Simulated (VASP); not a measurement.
Write the native input for VASP 6.6.1 that does the following.

```yaml
Task: single point
Functional: LDA
Potentials_or_basis: VASP PAW LDA potentials, release 64 (Cu)
Cutoff: 600 eV
k_mesh: 20 × 20 × 20
Occupations: fermi-dirac, width 0.15 eV
Spin: no spin polarisation
Dipole_correction: no
Further_INCAR_settings: ALGO = Normal; EDIFF = 1e-06; NBANDS = 12
```

The structure of Cu lies in POSCAR:

```
Cu
1.0
    0.0000000000      1.7295297641      1.7295297641
    1.7295297641      0.0000000000      1.7295297641
    1.7295297641      1.7295297641      0.0000000000
Cu
1
Direct
    0.0000000000      0.0000000000      0.0000000000
```

These files were run (other wordings do the same):

INCAR

```
SYSTEM = Cu
ALGO = Normal
EDIFF = 1E-6
ENCUT = 600
GGA = CA
GGA_COMPAT = .FALSE.
ISIF = 2
ISMEAR = -1
LASPH = .TRUE.
LCHARG = .FALSE.
LREAL = .FALSE.
LWAVE = .FALSE.
NBANDS = 12
NELM = 120
PREC = Accurate
SIGMA = 0.15
```

KPOINTS

```
k-points
0
G
  20 20 20
  0 0 0
```

Potentials or basis: VASP PAW LDA potentials, release 64 (Cu).

Launch:

```console
$ cat potpaw_LDA.64/Cu/POTCAR > POTCAR
$ mpirun -np 1 vasp_std > vasp.out
```

It gave:

```
Pressure               : 11.9 GPa
Band gap on the k mesh : zero (an odd number of electrons rules out a gap without spin polarisation)
```

Caveat: the cell stands under pressure.

Run time: 54 s on 1 thread of Intel Xeon 8481C, with other jobs on the host, peak memory 0.14 GiB.
